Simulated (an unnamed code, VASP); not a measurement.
## TiAl3 in VASP and in the unnamed code

```
CELL_PARAMETERS angstrom
-1.91976 1.91976 4.54676
1.91976 -1.91976 4.54676
1.91976 1.91976 -4.54676
ATOMIC_POSITIONS crystal
Ti 0.00000 0.00000 0.00000
Al 0.50000 0.50000 0.00000
Al 0.75000 0.25000 0.50000
Al 0.25000 0.75000 0.50000
```

Alike in both runs: task single point; functional LDA; k mesh 16 × 16 × 16; occupations gaussian, width 0.15 eV; no spin polarisation.

```csv
,VASP,unnamed code
version,VASP 6.6.1,unnamed code
potentials or method,"VASP PAW LDA potentials, release 64 (Ti_sv, Al)","scalar-relativistic, plane waves, PAW"
plane-wave cutoff (eV),520,520
valence electrons in the cell,21,21
```

The unnamed code gave:

- gap on the k mesh at the Fermi level (eV): none
- pressure (GPa): -9.1
- traceless stress, the component that is largest in VASP (GPa): -5.24

**Question.** What did VASP give for the same quantities?

**Answer.** gap on the k mesh at the Fermi level (eV): none; pressure (GPa): -9.0; traceless stress, the component that is largest in VASP (GPa): -5.26.

The unnamed code warns that its potentials were made for another functional, while VASP's fit it. LDA's correlation is that of Perdew and Zunger in VASP and of Perdew and Wang (1992) in the unnamed code. A gap of «none» marks a metal or a gap that the smearing closes.

How long it took:

- unnamed code: 34 s of wall time on 2 threads of an Arm Neoverse N1, started by `dft run input.yaml --threads 2 --pin off --max-ram 4096MiB --backend cpu --events-out ev --progress --plain --runs-dir out`.

Each run was timed once on a shared host, so it is rough. A time includes anything else that the run computed. The unnamed code was a development build. These times show the scale of the cost.
